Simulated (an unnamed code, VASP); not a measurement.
**NaB4 in VASP and in the unnamed code**

```
CELL_PARAMETERS angstrom
6.98674 0.00000 0.00000
0.00000 4.52871 1.81309
0.00000 -4.52871 1.81309
ATOMIC_POSITIONS crystal
Na 0.50000 0.62869 0.07232
Na 0.50000 0.07232 0.62869
B 0.87920 0.86937 0.36792
B 0.12080 0.36792 0.86937
B 0.87920 0.36792 0.86937
B 0.12080 0.86937 0.36792
B 0.50000 0.13012 0.13012
B 0.00000 0.97022 0.76403
B 0.00000 0.76403 0.97022
B 0.50000 0.57069 0.57069
```

Alike in both runs: functional PBE; k mesh 3 × 4 × 4; occupations gaussian, width 0.2 eV; no spin polarisation.

The unnamed code relaxed the structure, and its values are those at the end. VASP's run is a single point on that final structure, the one shown.

|  | VASP | unnamed code |
| --- | --- | --- |
| version | VASP 6.6.1 | unnamed code |
| potentials or method | VASP PAW PBE potentials, release 64 (Na_pv, B) | scalar-relativistic, plane waves, PAW |
| plane-wave cutoff (eV) | 500 | 420 |
| valence electrons in the cell | 38 | 42 |

VASP gave:

| Item | Value |
| --- | --- |
| gap on the k mesh at the Fermi level (eV) | none |
| pressure (GPa) | 0.3 |
| rms of the force components (eV/Å) | 0.018 |

Q: What did the unnamed code give for the same quantities?

A: gap on the k mesh at the Fermi level (eV): none; pressure (GPa): 0.1; rms of the force components (eV/Å): 0.013.

A gap of «none» marks a metal or a gap that the smearing closes. The functional is the same, so the differences come from potentials, cutoffs and numerics. VASP's potentials hold 38 valence electrons a cell and the unnamed code's 42, so a difference there can come from the potentials and not from the codes.

The k mesh is coarse, so the values compare programs but aren't converged.

Cost of the runs:

- unnamed code: 93 s of wall time on 1 thread of an Arm Neoverse V1, started by `dft run input.yaml --threads 1 --pin off --max-ram 2560MiB --backend cpu --events-out ev --progress --plain --runs-dir out`.

Each time is that of a single run on a host shared with other jobs, which can slow it. The unnamed code's time covers its whole relaxation, of 17 steps. The unnamed code was a development build.
